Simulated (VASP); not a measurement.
# GaN (F-43m) in VASP: a series of runs

The runs below take GaN through single point, relaxation of cell and atoms, with RPBE.

Everything below comes from runs of VASP 6.6.1. Logs are shortened: lines on timing, memory, paths and dates and some standing lists are left out, and cuts for length are marked.

## (1) The cell of the first run

Symmetry: F-43m, No. 216, cubic system. Conventional cell: a = 4.585 Å, b = 4.585 Å, c = 4.585 Å, α = 90.00°, β = 90.00°, γ = 90.00°. Ga (site symmetry -43m) has 4 N at 1.99 Å within 2.6 Å. N (site symmetry -43m) has 4 Ga at 1.99 Å within 2.6 Å.

## (2) Single point, RPBE

Contents of INCAR:

```
ALGO = Normal
EDIFF = 1E-6
ENCUT = 600
GGA = RP
GGA_COMPAT = False
ISIF = 2
ISMEAR = 0
LASPH = True
LCHARG = False
LREAL = False
LWAVE = False
NBANDS = 16
NELM = 120
PREC = Accurate
SIGMA = 0.02
```

Contents of KPOINTS:

```
k-points
0
Gamma
  10 10 10
```

Contents of POSCAR:

```
GaN
1.0
    0.0000000000      2.2923887689      2.2923887689
    2.2923887689      0.0000000000      2.2923887689
    2.2923887689      2.2923887689      0.0000000000
Ga N
1 1
Direct
    0.0000000000      0.0000000000      0.0000000000
    0.2500000000      0.2500000000      0.2500000000
```

Potentials or basis: VASP PAW PBE potentials, release 64 (Ga_d, N).

On the command line:

```sh
cat potpaw_PBE.64/Ga_d/POTCAR potpaw_PBE.64/N/POTCAR > POTCAR
mpirun -np 1 vasp_std > vasp.out
```

OUTCAR:

```text
EDIFF = 1E-6
   ENCUT = 600
   GGA = RP
   ISIF = 2
   ISMEAR = 0
   LASPH = True
   LREAL = False
   NELM = 120
   PREC = Accurate

 ion  position               nearest neighbor table
   1  0.000  0.000  0.000-   2 1.99   2 1.99   2 1.99   2 1.99
   2  0.250  0.250  0.250-   1 1.99   1 1.99   1 1.99   1 1.99

  LATTYP: Found a face centered cubic cell.
 ALAT       =     4.5847775378

  Lattice vectors:

 A1 = (   0.0000000000,   2.2923887689,   2.2923887689)
 A2 = (   2.2923887689,   0.0000000000,   2.2923887689)
 A3 = (   2.2923887689,   2.2923887689,   0.0000000000)

Analysis of symmetry for initial positions (statically):
=====================================================================
 Subroutine PRICEL returns:
 Original cell was already a primitive cell.

 Routine SETGRP: Setting up the symmetry group for a
 face centered cubic supercell.

 Subroutine GETGRP returns: Found 24 space group operations
 (whereof 24 operations were pure point group operations)
 out of a pool of 48 trial point group operations.

The static configuration has the point symmetry T_d .

Analysis of symmetry for dynamics (positions and initial velocities):
=====================================================================
 Subroutine PRICEL returns:
 Original cell was already a primitive cell.

 Routine SETGRP: Setting up the symmetry group for a
 face centered cubic supercell.

 Subroutine GETGRP returns: Found 24 space group operations
 (whereof 24 operations were pure point group operations)
 out of a pool of 48 trial point group operations.

The dynamic configuration has the point symmetry T_d .

 Subroutine INISYM returns: Found 24 space group operations
 (whereof 24 operations are pure point group operations),
 and found     1 'primitive' translations

----------------------------------------------------------------------------------------

                                     Primitive cell

  volume of cell :      24.0932

  direct lattice vectors                    reciprocal lattice vectors
     0.000000000  2.292388769  2.292388769    -0.218113091  0.218113091  0.218113091
     2.292388769  0.000000000  2.292388769     0.218113091 -0.218113091  0.218113091
     2.292388769  2.292388769  0.000000000     0.218113091  0.218113091 -0.218113091

  length of vectors
     3.241927287  3.241927287  3.241927287     0.377782955  0.377782955  0.377782955

  position of ions in fractional coordinates (direct lattice)
     0.000000000  0.000000000  0.000000000
     0.250000000  0.250000000  0.250000000

  ion indices of the primitive-cell ions
   primitive index   ion index
                 1           1
                 2           2

----------------------------------------------------------------------------------------

 KPOINTS: k-points

Automatic generation of k-mesh.
 Grid dimensions read from file:
 generate k-points for:   10   10   10

 Generating k-lattice:

  Cartesian coordinates                     Fractional coordinates (reciprocal lattice)
    -0.021811309  0.021811309  0.021811309     0.100000000  0.000000000  0.000000000
     0.021811309 -0.021811309  0.021811309     0.000000000  0.100000000  0.000000000
     0.021811309  0.021811309 -0.021811309     0.000000000  0.000000000  0.100000000

  Length of vectors
     0.037778296  0.037778296  0.037778296

  Shift w.r.t. Gamma in fractional coordinates (k-lattice)
     0.000000000  0.000000000  0.000000000

 Subroutine IBZKPT returns following result:
 ===========================================

 Found     47 irreducible k-points:

 Following reciprocal coordinates:
            Coordinates               Weight
  0.000000  0.000000  0.000000      1.000000
  0.100000  0.000000  0.000000      8.000000
  0.200000  0.000000  0.000000      8.000000
  0.300000  0.000000  0.000000      8.000000
  0.400000  0.000000  0.000000      8.000000
  0.500000  0.000000  0.000000      4.000000
[... 16 lines left out ...]
  0.300000  0.300000  0.000000      6.000000
  0.400000  0.300000  0.000000     24.000000
 [... further k-points ...]
   k-points           NKPTS =     47   k-points in BZ     NKDIM =     47   number of bands    NBANDS=     16
   number of dos      NEDOS =    301   number of ions     NIONS =      2
   total plane-waves  NPLWV =  21952
   dimension x,y,z NGX =    28 NGY =   28 NGZ =   28
   dimension x,y,z NGXF=    56 NGYF=   56 NGZF=   56
   ions per type =               1   1
   NGX,Y,Z   is equivalent  to a cutoff of  14.36, 14.36, 14.36 a.u.
   NGXF,Y,Z  is equivalent  to a cutoff of  28.72, 28.72, 28.72 a.u.
 SYSTEM =  unknown system
   PREC   = accura    normal or accurate (medium, high low for compatibility)
   ISTART =      0    job   : 0-new  1-cont  2-samecut
   ICHARG =      2    charge: 1-file 2-atom 10-const
   ISPIN  =      1    spin polarized calculation?
   LNONCOLLINEAR =      F non collinear calculations
   LSORBIT =      F    spin-orbit coupling
   LASPH  =      T    aspherical Exc in radial PAW
   ENCUT  =  600.0 eV  44.10 Ry    6.64 a.u.   6.47  6.47  6.47*2*pi/ulx,y,z
   NELM   =    120;   NELMIN=  2; NELMDL= -5     # of ELM steps
   EDIFF  = 0.1E-05   stopping-criterion for ELM
   LREAL  =      F    real-space projection
   EDIFFG = 0.1E-04   stopping-criterion for IOM
   NSW    =      0    number of steps for IOM
   IBRION =     -1    ionic relax: 0-MD 1-quasi-New 2-CG
   NFREE  =      0    steps in history (QN), initial steepest desc. (CG)
   ISIF   =      2    stress and relaxation
   ISYM   =      2    0-nonsym 1-usesym 2-fastsym
   POTIM  = 0.5000    time-step for ionic-motion
   TEBEG  =    0.0;   TEEND  =   0.0 temperature during run
   PSTRESS=    0.0 pullay stress
   NELECT =      18.0000    total number of electrons
   NUPDOWN=      -1.0000    fix difference up-down
   EMIN   =  10.00;   EMAX   =-10.00  energy-range for DOS
   EFERMI =   0.00;   METHOD = LEGACY
   ISMEAR =     0;   SIGMA  =   0.02  broadening in eV -4-tet -1-fermi 0-gaus
   EFERMI_NEDOS =   21; number of points for ismear=-14 and -15
   IALGO  =     38    algorithm
   IMIX   =      4    mixing-type and parameters
     AMIX     =   0.40;   BMIX     =  1.00
     AMIX_MAG =   1.60;   BMIX_MAG =  1.00
  volume/ion in A,a.u.               =      12.05        81.29
  Fermi-wavevector in a.u.,A,eV,Ry     =   1.485482  2.807154 30.023388  2.206657
  Thomas-Fermi vector in A             =   2.598888
   LORBIT       =      0    0 simple, 1 ext, 2 COOP (PROOUT), +10 PAW based schemes
   GGA     = RP    functional components
   LHFCALC =     F    Hartree Fock is set to
   AEXX    =    0.0000 exact exchange contribution
   IVDW    =     0    specifies the selected vdW correction
   LEPSILON=     F    determine dielectric tensor
   LRPA    =     F    only Hartree local field effects (RPA)
 non-spin polarized calculation
 Gauss-broadening in eV      SIGMA  =   0.02
  energy-cutoff  :      600.00
  volume of cell :       24.09
 maximum number of plane-waves:       821
 NGX is ok and might be reduce to    28

 number of electron      17.9999996 magnetization

 Free energy of the ion-electron system (eV)
  ---------------------------------------------------
  ext. energy  EPLUGINS =         0.00000000
  ---------------------------------------------------
  free energy    TOTEN  =       -11.33672336 eV

  energy without entropy =      -11.33672336  energy(sigma->0) =      -11.33672336

 E-fermi :   4.9727     XC(G=0): -11.1969

 val. band max:        4.8754688786   @ k =   0.0000   0.0000   0.0000
 cond. band min:       6.3225560745   @ k =   0.0000   0.0000   0.0000
 fundamental gap:      1.4470871959
 Fermi energy:         4.9727461956

 k-point     1 :       0.0000    0.0000    0.0000
  band No.  band energies     occupation
      1     -10.6739      2.00000
      2      -8.5430      2.00000
      3      -8.5430      2.00000
      4      -8.5430      2.00000
      5      -8.2725      2.00000
      6      -8.2725      2.00000
[... 8 lines left out ...]
     15      23.4359      0.00000
     16      23.4359      0.00000

 k-point     2 :       0.1000    0.0000    0.0000
  band No.  band energies     occupation
      1     -10.5775      2.00000
      2      -8.5313      2.00000
      3      -8.5313      2.00000
      4      -8.4995      2.00000
      5      -8.2735      2.00000
      6      -8.2735      2.00000
[... 8 lines left out ...]
     15      22.1335      0.00000
     16      22.1497      0.00000

 k-point     3 :       0.2000    0.0000    0.0000
  band No.  band energies     occupation
      1     -10.3421      2.00000
      2      -8.5044      2.00000
      3      -8.5044      2.00000
      4      -8.3247      2.00000
      5      -8.2722      2.00000
      6      -8.2722      2.00000
[... 8 lines left out ...]
     15      21.3788      0.00000
     16      21.3788      0.00000

 k-point     4 :       0.3000    0.0000    0.0000
  band No.  band energies     occupation
      1     -10.1073      2.00000
      2      -8.4804      2.00000
      3      -8.4804      2.00000
      4      -8.2604      2.00000
      5      -8.2604      2.00000
      6      -7.9256      2.00000
[... 8 lines left out ...]
     15      21.8056      0.00000
     16      21.8056      0.00000
[... 324 lines left out ...]
 k-point    22 :      -0.2000    0.2000    0.0000
  band No.  band energies     occupation
      1     -10.0358      2.00000
      2      -8.4654      2.00000
      3      -8.4543      2.00000
      4      -8.2905      2.00000
      5      -8.2753      2.00000
      6      -7.7635      2.00000
[... 8 lines left out ...]
     15      21.8536      0.00000
     16      24.9088      0.00000

 k-point    23 :       0.3000    0.3000    0.0000
  band No.  band energies     occupation
      1      -9.9690      2.00000
      2      -8.4048      2.00000
      3      -8.3811      2.00000
      4      -8.3811      2.00000
      5      -8.2293      2.00000
      6      -7.7342      2.00000
[... 8 lines left out ...]
     15      26.4188      0.00000
     16      26.5646      0.00000

 k-point    24 :       0.4000    0.3000    0.0000
  band No.  band energies     occupation
      1      -9.8846      2.00000
      2      -8.4235      2.00000
      3      -8.3517      2.00000
      4      -8.3512      2.00000
      5      -8.2205      2.00000
      6      -7.3022      2.00000
[... 8 lines left out ...]
     15      26.4263      0.00000
     16      26.7794      0.00000

 [... further k-points ...]

------------------------ aborting loop because EDIFF is reached ----------------------------------------

  FORCE on cell =-STRESS in cart. coord.  units (eV):
  Direction    XX          YY          ZZ          XY          YZ          ZX
  --------------------------------------------------------------------------------------
  -------------------------------------------------------------------------------------
  Total       -0.0327667     -0.0327667     -0.0327667      0.0000000      0.0000000      0.0000000
  in kB       -2.1789594     -2.1789594     -2.1789594      0.0000000      0.0000000      0.0000000
  external PRESSURE =      -2.1789594 kB  Pullay stress =       0.0000000 kB

 VOLUME and BASIS-vectors are now :
 -----------------------------------------------------------------------------
  energy-cutoff  :      600.00
  volume of cell :       24.09
      direct lattice vectors                 reciprocal lattice vectors
     0.000000000  2.292388769  2.292388769    -0.218113091  0.218113091  0.218113091
     2.292388769  0.000000000  2.292388769     0.218113091 -0.218113091  0.218113091
     2.292388769  2.292388769  0.000000000     0.218113091  0.218113091 -0.218113091

 POSITION                                       TOTAL-FORCE (eV/Angst)
 -----------------------------------------------------------------------------------
      0.00000      0.00000      0.00000        -0.000000     -0.000000     -0.000000
      1.14619      1.14619      1.14619         0.000000      0.000000      0.000000
 -----------------------------------------------------------------------------------
    total drift:                                0.000000      0.000000      0.000000

  FREE ENERGIE OF THE ION-ELECTRON SYSTEM (eV)
  ---------------------------------------------------
  free  energy   TOTEN  =       -11.3367233626 eV

  energy  without entropy=      -11.3367233626  energy(sigma->0) =      -11.33672336
```

It took 14 s on 1 thread of Intel Xeon (Emerald Rapids), shared host; peak memory 0.17 GiB.

What came out:

| Item | Value |
| --- | --- |
| Free energy | -11.3367 eV |
| Pressure | -0.2 GPa |
| Band gap on the k mesh | 1.45 eV |

Levels at points of the mesh, in eV from the valence-band top:
| k point | band 6 | band 7 | band 8 | band 9 | band 10 | band 11 | band 12 | band 13 |
| --- | --- | --- | --- | --- | --- | --- | --- | --- |
| (0.00, 0.00, 0.00) | -13.15 | 0.00 | 0.00 | 0.00 | 1.45 | 10.05 | 10.05 | 10.05 |
| (0.50, 0.00, 0.00) | -11.92 | -6.67 | -0.90 | -0.90 | 4.37 | 8.56 | 10.16 | 10.16 |
| (0.50, 0.50, 0.00) | -11.50 | -5.88 | -2.52 | -2.52 | 3.40 | 6.44 | 11.50 | 13.53 |

Caveat: the PAW data sets were made with another functional, which shifts forces and pressure a little.

## (3) Relaxation of cell and atoms, RPBE

This run uses another cell than the first one, of 11.44 Å³/atom.

Contents of INCAR:

```
  ALGO = Normal
  EDIFF = 1E-7
  EDIFFG = -0.05
  ENCUT = 600
  GGA = RP
  GGA_COMPAT = F
  IBRION = 2
  ISIF = 3
  ISMEAR = 0
  LASPH = T
  LCHARG = F
  LREAL = F
  LWAVE = F
  NELM = 120
  NELMIN = 4
  NSW = 100
  PREC = Accurate
  SIGMA = 0.1
```

Contents of KPOINTS:

```
k-points
0
Gamma
  8 8 8
```

Contents of POSCAR:

```
GaN
1.0
    0.0000000000      2.2535006100      2.2535006100
    2.2535006100      0.0000000000      2.2535006100
    2.2535006100      2.2535006100      0.0000000000
Ga N
1 1
Direct
    0.0000000000      0.0000000000      0.0000000000
    0.2500000000      0.2500000000      0.2500000000
```

Potentials or basis: VASP PAW PBE potentials, release 64 (Ga_d, N).

On the command line:

```sh
cat potpaw_PBE.64/Ga_d/POTCAR potpaw_PBE.64/N/POTCAR > POTCAR
mpirun -np 1 vasp_std > vasp.out
```

It took 43 s on 1 thread of Intel Xeon 8481C, shared host; peak memory 0.17 GiB.

It converged, with:

```
Free energy                           : -11.3350 eV
Relaxed volume                        : 12.03 Å³/atom
Relaxed cell                          : a = 3.240 Å, b = 3.240 Å, c = 3.240 Å, α = 60.00°, β = 60.00°, γ = 60.00°
Space group after relaxing (to 0.1 Å) : F-43m (No. 216)
Energy gained by relaxing             : 15.4 meV/atom
Ionic steps                           : 3
Pressure after relaxing               : 0.0 GPa
Band gap on the k mesh                : 1.46 eV
```

Step by step:
```tsv
step	energy change (eV)	largest force (eV/Å)	pressure (GPa)	volume (Å³)
1	0.0000	0.0000	8.84	22.89
2	-0.0124	0.0000	-5.70	25.04
3	-0.0309	0.0000	-0.03	24.06
```

Final structure:
```
Ga N
1.0
     0.00000    2.29138    2.29138
     2.29138    0.00000    2.29138
     2.29138    2.29138    0.00000
Ga N
1 1
Cartesian
  0.0000 0.0000 0.0000
  1.1457 1.1457 1.1457
```

Levels at points of the mesh, in eV from the valence-band top:
| k point | band 6 | band 7 | band 8 | band 9 | band 10 | band 11 | band 12 | band 13 |
| --- | --- | --- | --- | --- | --- | --- | --- | --- |
| (0.00, 0.00, 0.00) | -13.15 | 0.00 | 0.00 | 0.00 | 1.46 | 10.06 | 10.06 | 10.06 |
| (0.50, 0.00, 0.00) | -11.92 | -6.68 | -0.90 | -0.90 | 4.38 | 8.56 | 10.17 | 10.17 |
| (0.50, 0.50, 0.00) | -11.50 | -5.89 | -2.52 | -2.52 | 3.40 | 6.45 | 11.50 | 13.54 |

Caveat: the PAW data sets were made with another functional, which shifts forces and pressure a little.

(Continued in part 2 of 2.)
